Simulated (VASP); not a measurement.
The system is Cr.

```
Cr
1.0
     4.07706    0.00000    0.00000
    -2.03853    3.53084    0.00000
     0.00000    0.00000    2.49924
Cr
3
Direct
  0.00000 0.00000 0.00000
  0.33333 0.66667 0.50000
  0.66667 0.33333 0.50000
```

| Quantity | Value |
| --- | --- |
| Program | VASP 6.6.1 |
| Task | relaxation of cell and atoms |
| Functional | LDA |
| Potentials or basis | VASP PAW LDA potentials, release 64 (Cr_pv) |
| Cutoff | 600 eV |
| k mesh | 9 × 9 × 13 |
| Occupations | fermi-dirac, width 0.1 eV |
| Spin | no spin polarisation |

At the start: pressure -16.9 GPa; volume 11.99 Å³/atom.

Question: How do energy, volume and symmetry change on relaxing?

Answer: Over 9 steps the energy falls by 166.6 meV/atom and the volume is 11.10 Å³/atom (-7.5 %); space group P6/mmm (No. 191, to 0.05 Å).

The path:
```csv
step,energy change (eV),largest force (eV/Å),pressure (GPa),volume (Å³)
1,0.0000,0.0000,-16.92,35.98
2,-0.0640,0.0000,40.12,29.69
3,-0.3282,0.0000,8.29,32.37
4,-0.4342,0.0000,9.59,32.36
5,-0.4775,0.0000,8.12,32.39
6,-0.4565,0.0000,-10.04,34.63
7,-0.4998,0.0000,-0.07,33.31
8,-0.4998,0.0000,0.07,33.29
9,-0.4999,0.0000,0.07,33.29
```

Final structure:
```
CELL_PARAMETERS angstrom
4.15110 0.00000 0.00000
-2.07555 3.59496 0.00000
0.00000 0.00000 2.23100
ATOMIC_POSITIONS crystal
Cr 0.00000 0.00000 0.00000
Cr 0.33333 0.66667 0.50000
Cr 0.66667 0.33333 0.50000
```

Caveat: the run has no spin polarisation.

The LDA cell relaxation behind this (3 atoms in its input) took 11 min on one MPI rank of AMD EPYC 7R43 (Zen 3). Command: `mpirun -np 1 vasp_std > vasp.out`. The host was shared, so the time is rough.
